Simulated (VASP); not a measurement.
Wanted: the native input for a VASP 6.6.1 run.

```yaml
Task: single point
Functional: r2SCAN
Potentials_or_basis: VASP PAW PBE potentials, release 64 (Mg)
Cutoff: 520 eV
k_mesh: 8 × 8 × 8
Occupations: gaussian, width 0.1 eV
Spin: no spin polarisation
Dipole_correction: no
Further_INCAR_settings: ALGO = Normal; EDIFF = 1e-06; NBANDS = 7
```

Mg:

```xyz
1
Lattice="-1.7908 1.7572 1.7420 1.8059 -1.7681 1.7680 1.7934 1.7707 -1.7529" Properties=species:S:1:pos:R:3 pbc="T T T"
Mg    0.0000    0.0000    0.0000
```

This cell differs from its parent crystal: the cell strained at random.

One way to write it, as run:

POSCAR

```
Mg
1.0
   -1.7907720000      1.7572340000      1.7420370000
    1.8058860000     -1.7680610000      1.7679780000
    1.7934440000      1.7707340000     -1.7528640000
Mg
1
Direct
    0.0000000000      0.0000000000      0.0000000000
```

INCAR.step1

```
SYSTEM = Mg
ALGO = Normal ; EDIFF = 1E-4
ENCUT = 520 ; GGA = PE
ISMEAR = 0 ; LASPH = .TRUE.
LCHARG = .FALSE. ; LREAL = .FALSE.
LWAVE = .TRUE. ; NBANDS = 7
NELM = 80 ; PREC = Accurate
SIGMA = 0.1
```

INCAR.step2

```
SYSTEM = Mg
ALGO = Normal ; EDIFF = 1E-6
ENCUT = 520 ; ISIF = 2
ISMEAR = 0 ; ISTART = 1
LASPH = .TRUE. ; LCHARG = .FALSE.
LMIXTAU = .TRUE. ; LREAL = .FALSE.
LWAVE = .FALSE. ; METAGGA = R2SCAN
NBANDS = 7 ; NELM = 80
PREC = Accurate ; SIGMA = 0.1
```

KPOINTS

```
k-points
0
G
  8 8 8
  0 0 0
```

Potentials or basis: VASP PAW PBE potentials, release 64 (Mg).

Run with:

```sh
$ cat potpaw_PBE.64/Mg/POTCAR > POTCAR
$ cp INCAR.step1 INCAR
$ mpirun -np 1 vasp_std > vasp.out
$ cp INCAR.step2 INCAR
$ mpirun -np 1 vasp_std > vasp.out
```

Results of the run:

```
Pressure               : 0.0 GPa
Band gap on the k mesh : zero (bands 1 and 2 overlap by 4.80 eV)
```

Caveat: the cell differs from its parent crystal (the cell strained at random); the PAW data sets were made with another functional, which shifts forces and pressure a little.

It took 66 s on 1 thread of Intel(R) Xeon(R) Platinum 8259CL CPU @ 2.50GHz (Skylake/Cascade Lake), on a shared host, peak memory 0.17 GiB.
